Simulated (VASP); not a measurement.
# Pt (R-3m) in VASP: further runs

The runs below take Pt through single point, with PBE.

All numbers are computed with VASP 6.6.1; they aren't measurements. Logs are shortened: lines on timing, memory, paths and dates and some standing lists are left out, and cuts for length are marked.

### Step 1. The cell of the first run

The structure is trigonal, space group R-3m (No. 166). Conventional cell: a = 2.962 Å, b = 2.962 Å, c = 6.739 Å, α = 90.00°, β = 90.00°, γ = 120.00°. Within 3.7 Å of Pt (site symmetry -3m) lie 12 Pt at 2.82 to 2.96 Å.

### Step 2. Single point, PBE

File INCAR:

```
SYSTEM = Pt
ALGO = Fast
EDIFF = 1E-6
ENCUT = 520
GGA = PE
ISIF = 2
ISMEAR = 0
LASPH = .True.
LCHARG = .False.
LREAL = .False.
LWAVE = .False.
NBANDS = 11
NELM = 80
PREC = Accurate
SIGMA = 0.15
```

File KPOINTS:

```
k-points
0
Gamma
  20 20 20
  0 0 0
```

File POSCAR:

```
Pt
1.0
   -0.0992482356      1.9948895351      1.9948895351
    1.9948895351     -0.0992482356      1.9948895351
    1.9948895351      1.9948895351     -0.0992482356
Pt
1
Direct
    0.0000000000      0.0000000000      0.0000000000
```

Potentials or basis: VASP PAW PBE potentials, release 64 (Pt).

On the command line:

```
$ cat potpaw_PBE.64/Pt/POTCAR > POTCAR
$ mpirun -np 1 vasp_std > vasp.out
```

OUTCAR:

```text
SYSTEM = Pt
   EDIFF = 1E-6
   ENCUT = 520
   GGA = PE
   ISIF = 2
   ISMEAR = 0
   LASPH = .True.
   LREAL = .False.
   NELM = 80
   PREC = Accurate

 ion  position               nearest neighbor table
   1  0.000  0.000  0.000-

  LATTYP: Found a trigonal (rhomboedric) cell.
 ALAT       =     2.8229450449
 COS(alpha) =     0.4496922202

  Lattice vectors:

 A1 = (  -0.0992482356,   1.9948895351,   1.9948895351)
 A2 = (   1.9948895351,  -0.0992482356,   1.9948895351)
 A3 = (   1.9948895351,   1.9948895351,  -0.0992482356)

Analysis of symmetry for initial positions (statically):
=====================================================================
 Subroutine PRICEL returns:
 Original cell was already a primitive cell.

 Routine SETGRP: Setting up the symmetry group for a
 trigonal (rhombohedral) supercell.

 Subroutine GETGRP returns: Found 12 space group operations
 (whereof 12 operations were pure point group operations)
 out of a pool of 12 trial point group operations.

The static configuration has the point symmetry D_3d.

Analysis of symmetry for dynamics (positions and initial velocities):
=====================================================================
 Subroutine PRICEL returns:
 Original cell was already a primitive cell.

 Routine SETGRP: Setting up the symmetry group for a
 trigonal (rhombohedral) supercell.

 Subroutine GETGRP returns: Found 12 space group operations
 (whereof 12 operations were pure point group operations)
 out of a pool of 12 trial point group operations.

The dynamic configuration has the point symmetry D_3d.

 Subroutine INISYM returns: Found 12 space group operations
 (whereof 12 operations are pure point group operations),
 and found     1 'primitive' translations

----------------------------------------------------------------------------------------

                                     Primitive cell

  volume of cell :      17.0616

  direct lattice vectors                    reciprocal lattice vectors
    -0.099248236  1.994889535  1.994889535    -0.232670890  0.244852612  0.244852612
     1.994889535 -0.099248236  1.994889535     0.244852612 -0.232670890  0.244852612
     1.994889535  1.994889535 -0.099248236     0.244852612  0.244852612 -0.232670890

  length of vectors
     2.822945045  2.822945045  2.822945045     0.417182629  0.417182629  0.417182629

  position of ions in fractional coordinates (direct lattice)
     0.000000000  0.000000000  0.000000000

  ion indices of the primitive-cell ions
   primitive index   ion index
                 1           1

----------------------------------------------------------------------------------------

 KPOINTS: k-points

Automatic generation of k-mesh.
 Grid dimensions read from file:
 generate k-points for:   20   20   20

 Generating k-lattice:

  Cartesian coordinates                     Fractional coordinates (reciprocal lattice)
    -0.011633544  0.012242631  0.012242631     0.050000000  0.000000000  0.000000000
     0.012242631 -0.011633544  0.012242631     0.000000000  0.050000000  0.000000000
     0.012242631  0.012242631 -0.011633544     0.000000000  0.000000000  0.050000000

  Length of vectors
     0.020859131  0.020859131  0.020859131

  Shift w.r.t. Gamma in fractional coordinates (k-lattice)
     0.000000000  0.000000000  0.000000000

 Subroutine IBZKPT returns following result:
 ===========================================

 Found    781 irreducible k-points:

 Following reciprocal coordinates:
            Coordinates               Weight
  0.000000  0.000000  0.000000      1.000000
  0.050000  0.000000  0.000000      6.000000
  0.100000  0.000000  0.000000      6.000000
  0.150000  0.000000 -0.000000      6.000000
  0.200000  0.000000  0.000000      6.000000
  0.250000  0.000000  0.000000      6.000000
[... 16 lines left out ...]
 -0.400000  0.050000  0.000000     12.000000
 -0.350000  0.050000 -0.000000     12.000000
 [... further k-points ...]
   k-points           NKPTS =    781   k-points in BZ     NKDIM =    781   number of bands    NBANDS=     11
   number of dos      NEDOS =    301   number of ions     NIONS =      1
   total plane-waves  NPLWV =  13824
   dimension x,y,z NGX =    24 NGY =   24 NGZ =   24
   dimension x,y,z NGXF=    48 NGYF=   48 NGZF=   48
   ions per type =               1
   NGX,Y,Z   is equivalent  to a cutoff of  14.13, 14.13, 14.13 a.u.
   NGXF,Y,Z  is equivalent  to a cutoff of  28.27, 28.27, 28.27 a.u.
 SYSTEM =  Pt
   PREC   = accura    normal or accurate (medium, high low for compatibility)
   ISTART =      0    job   : 0-new  1-cont  2-samecut
   ICHARG =      2    charge: 1-file 2-atom 10-const
   ISPIN  =      1    spin polarized calculation?
   LNONCOLLINEAR =      F non collinear calculations
   LSORBIT =      F    spin-orbit coupling
   LASPH  =      T    aspherical Exc in radial PAW
   ENCUT  =  520.0 eV  38.22 Ry    6.18 a.u.   5.25  5.25  5.25*2*pi/ulx,y,z
   NELM   =     80;   NELMIN=  2; NELMDL= -5     # of ELM steps
   EDIFF  = 0.1E-05   stopping-criterion for ELM
   LREAL  =      F    real-space projection
   EDIFFG = 0.1E-04   stopping-criterion for IOM
   NSW    =      0    number of steps for IOM
   IBRION =     -1    ionic relax: 0-MD 1-quasi-New 2-CG
   NFREE  =      0    steps in history (QN), initial steepest desc. (CG)
   ISIF   =      2    stress and relaxation
   ISYM   =      2    0-nonsym 1-usesym 2-fastsym
   POTIM  = 0.5000    time-step for ionic-motion
   TEBEG  =    0.0;   TEEND  =   0.0 temperature during run
   PSTRESS=    0.0 pullay stress
   NELECT =      10.0000    total number of electrons
   NUPDOWN=      -1.0000    fix difference up-down
   EMIN   =  10.00;   EMAX   =-10.00  energy-range for DOS
   EFERMI =   0.00;   METHOD = LEGACY
   ISMEAR =     0;   SIGMA  =   0.15  broadening in eV -4-tet -1-fermi 0-gaus
   EFERMI_NEDOS =   21; number of points for ismear=-14 and -15
   IALGO  =     68    algorithm
   IMIX   =      4    mixing-type and parameters
     AMIX     =   0.40;   BMIX     =  1.00
     AMIX_MAG =   1.60;   BMIX_MAG =  1.00
  volume/ion in A,a.u.               =      17.06       115.14
  Fermi-wavevector in a.u.,A,eV,Ry     =   1.370046  2.589011 25.538477  1.877025
  Thomas-Fermi vector in A             =   2.495867
   LORBIT       =      0    0 simple, 1 ext, 2 COOP (PROOUT), +10 PAW based schemes
   GGA     = PE    functional components
   LHFCALC =     F    Hartree Fock is set to
   AEXX    =    0.0000 exact exchange contribution
   IVDW    =     0    specifies the selected vdW correction
   LEPSILON=     F    determine dielectric tensor
   LRPA    =     F    only Hartree local field effects (RPA)
 non-spin polarized calculation
 RMM-DIIS sequential band-by-band and
 Gauss-broadening in eV      SIGMA  =   0.15
  energy-cutoff  :      520.00
  volume of cell :       17.06
 maximum number of plane-waves:       483
 NGX is ok and might be reduce to    24

 number of electron      10.0000001 magnetization

 Free energy of the ion-electron system (eV)
  ---------------------------------------------------
  ext. energy  EPLUGINS =         0.00000000
  ---------------------------------------------------
  free energy    TOTEN  =        -6.01146202 eV

  energy without entropy =       -5.99003759  energy(sigma->0) =       -6.00074980

 E-fermi :   9.0330     XC(G=0): -12.7526

 val. band max:        9.0323171496   @ k =  -0.4000  -0.4000   0.2500
 cond. band min:       9.0337902268   @ k =  -0.1500   0.5000   0.0500
 fundamental gap:      0.0014730772
 Fermi energy:         9.0330264071

 k-point     1 :       0.0000    0.0000    0.0000
  band No.  band energies     occupation
      1       0.1429      2.00000
      2       5.6216      2.00000
      3       5.6216      2.00000
      4       6.4593      2.00000
      5       7.7826      2.00000
      6       7.7826      2.00000
      7      23.8488      0.00000
      8      27.5021      0.00000
      9      27.5021      0.00000
     10      29.9083      0.00000
     11      33.1205      0.00000

 k-point     2 :       0.0500    0.0000    0.0000
  band No.  band energies     occupation
      1       0.2288      2.00000
      2       5.6103      2.00000
      3       5.6417      2.00000
      4       6.4780      2.00000
      5       7.7693      2.00000
      6       7.7693      2.00000
      7      23.9587      0.00000
      8      27.0729      0.00000
      9      27.6350      0.00000
     10      29.9282      0.00000
     11      33.6437      0.00000

 k-point     3 :       0.1000    0.0000    0.0000
  band No.  band energies     occupation
      1       0.4810      2.00000
      2       5.5732      2.00000
      3       5.6937      2.00000
      4       6.5391      2.00000
      5       7.7399      2.00000
      6       7.7405      2.00000
      7      24.2359      0.00000
      8      26.0280      0.00000
      9      28.0218      0.00000
     10      30.1399      0.00000
     11      34.1059      0.00000

 k-point     4 :       0.1500    0.0000   -0.0000
  band No.  band energies     occupation
      1       0.8800      2.00000
      2       5.5195      2.00000
      3       5.7536      2.00000
      4       6.6338      2.00000
      5       7.7274      2.00000
      6       7.7289      2.00000
      7      24.1747      0.00000
      8      25.1008      0.00000
      9      28.6228      0.00000
     10      30.5512      0.00000
     11      32.8247      0.00000
[... 239 lines left out ...]
 k-point    22 :      -0.4500    0.0500    0.0000
  band No.  band energies     occupation
      1       2.9025      2.00000
      2       5.4609      2.00000
      3       6.4477      2.00000
      4       8.0425      2.00000
      5       8.9905      1.31167
      6       9.5680      0.00000
      7      14.0672      0.00000
      8      23.7636      0.00000
      9      26.6300      0.00000
     10      28.2316      0.00000
     11      35.2557      0.00000

 k-point    23 :      -0.4000    0.0500    0.0000
  band No.  band energies     occupation
      1       2.8744      2.00000
      2       5.5110      2.00000
      3       6.4805      2.00000
      4       7.5255      2.00000
      5       8.7695      1.98704
      6       9.1496      0.27175
      7      15.2931      0.00000
      8      23.9561      0.00000
      9      26.8539      0.00000
     10      28.8306      0.00000
     11      34.4829      0.00000

 k-point    24 :      -0.3500    0.0500   -0.0000
  band No.  band energies     occupation
      1       2.7814      2.00000
      2       5.5895      2.00000
      3       6.5348      2.00000
      4       6.7347      2.00000
      5       8.4619      2.00000
      6       8.8330      1.94069
      7      16.9295      0.00000
      8      24.2887      0.00000
      9      27.3334      0.00000
     10      29.7742      0.00000
     11      33.2400      0.00000

 [... further k-points ...]

------------------------ aborting loop because EDIFF is reached ----------------------------------------

  FORCE on cell =-STRESS in cart. coord.  units (eV):
  Direction    XX          YY          ZZ          XY          YZ          ZX
  --------------------------------------------------------------------------------------
  -------------------------------------------------------------------------------------
  Total       -1.7231163     -1.7231163     -1.7231163      0.1965007      0.1965007      0.1965007
  in kB     -161.8101682   -161.8101682   -161.8101682     18.4525045     18.4525045     18.4525045
  external PRESSURE =    -161.8101682 kB  Pullay stress =       0.0000000 kB

 VOLUME and BASIS-vectors are now :
 -----------------------------------------------------------------------------
  energy-cutoff  :      520.00
  volume of cell :       17.06
      direct lattice vectors                 reciprocal lattice vectors
    -0.099248236  1.994889535  1.994889535    -0.232670890  0.244852612  0.244852612
     1.994889535 -0.099248236  1.994889535     0.244852612 -0.232670890  0.244852612
     1.994889535  1.994889535 -0.099248236     0.244852612  0.244852612 -0.232670890

 POSITION                                       TOTAL-FORCE (eV/Angst)
 -----------------------------------------------------------------------------------
      0.00000      0.00000      0.00000         0.000000     -0.000000      0.000000
 -----------------------------------------------------------------------------------
    total drift:                               -0.000000     -0.000000     -0.000000

  FREE ENERGIE OF THE ION-ELECTRON SYSTEM (eV)
  ---------------------------------------------------
  free  energy   TOTEN  =        -6.0114620202 eV

  energy  without entropy=       -5.9900375873  energy(sigma->0) =       -6.00074980
```

Run time: 83 s. Hardware: 1 thread of Intel Xeon Platinum 8259CL at 2.50GHz (Skylake/Cascade Lake), shared host; peak memory 0.27 GiB.

Results:

| Quantity | Value |
| --- | --- |
| Free energy | -6.0115 eV |
| Pressure | -16.2 GPa |
| Band gap on the k mesh | zero (bands 5 and 6 overlap by 2.10 eV) |

Stress tensor (GPa, compression positive):
```
-16.18   1.85   1.85
  1.85 -16.18   1.85
  1.85   1.85 -16.18
```

Levels at points of the mesh, in eV from the Fermi level:
```tsv
k point	band 2	band 3	band 4	band 5	band 6	band 7	band 8	band 9
(0.00, 0.00, 0.00)	-3.41	-3.41	-2.57	-1.25	-1.25	14.82	18.47	18.47
(0.50, 0.00, 0.00)	-3.57	-2.61	-0.25	-0.13	0.14	4.73	14.61	17.87
(0.50, 0.50, 0.00)	-5.42	-0.09	0.32	0.52	2.06	7.70	10.16	11.93
(0.50, 0.50, 0.50)	-3.22	-3.22	0.20	0.20	0.64	5.97	13.90	17.04
```

Caveat: the cell stands under tension; spin-orbit coupling is left out, which moves the levels of the heavy elements.

### Step 3. Single point, PBE

File INCAR:

```
SYSTEM = Pt
  PREC = Accurate
  ENCUT = 520
  EDIFF = 1E-7
  ISMEAR = 0
  SIGMA = 0.15
  LREAL = .FALSE.
  LASPH = .TRUE.
  NELM = 100
  ALGO = Fast
  ISIF = 2
  LWAVE = .FALSE.
  LCHARG = .FALSE.
  GGA = PE
  NBANDS = 11
```

File KPOINTS:

```
regular mesh
0
G
  20 20 20
  0 0 0
```

File POSCAR:

```
Pt
1.0
    0.0992482356      2.0941377706      2.0941377706
    2.0941377706      0.0992482356      2.0941377706
    2.0941377706      2.0941377706      0.0992482356
Pt
1
Direct
    0.0000000000      0.0000000000      0.0000000000
```

Potentials or basis: VASP PAW PBE potentials, release 64 (Pt).

On the command line:

```
$ cat potpaw_PBE.64/Pt/POTCAR > POTCAR
$ mpirun -np 1 vasp_std > vasp.out
```

It took 100 s on 1 thread of Intel Xeon Platinum 8259CL at 2.50GHz (Skylake/Cascade Lake), shared host; peak memory 0.26 GiB.

The run converged. Its results:

* Free energy: -6.0125 eV
* Pressure: -16.1 GPa
* Band gap on the k mesh: zero (bands 5 and 6 overlap by 1.87 eV)

Stress tensor (GPa, compression positive):
```
-16.13  -1.75  -1.75
 -1.75 -16.13  -1.75
 -1.75  -1.75 -16.13
```

Levels at points of the mesh, in eV from the Fermi level:
| k point | band 1 | band 2 | band 3 | band 4 | band 5 | band 6 | band 7 | band 8 | band 9 | band 10 |
| --- | --- | --- | --- | --- | --- | --- | --- | --- | --- | --- |
| (0.00, 0.00, 0.00) | -8.89 | -3.53 | -2.94 | -2.94 | -1.24 | -1.24 | 14.71 | 17.89 | 20.00 | 20.00 |
| (0.50, 0.00, 0.00) | -6.07 | -3.56 | -2.68 | -0.21 | 0.23 | 0.30 | 5.35 | 14.21 | 17.32 | 18.34 |
| (0.50, 0.50, 0.00) | -5.86 | -5.40 | -0.08 | 0.37 | 0.47 | 2.07 | 7.71 | 10.22 | 11.88 | 18.56 |
| (0.50, 0.50, 0.50) | -6.37 | -3.10 | -3.10 | -0.44 | -0.06 | -0.06 | 4.09 | 14.96 | 19.23 | 19.23 |

Caveat: the cell stands under tension; spin-orbit coupling is left out, which moves the levels of the heavy elements.
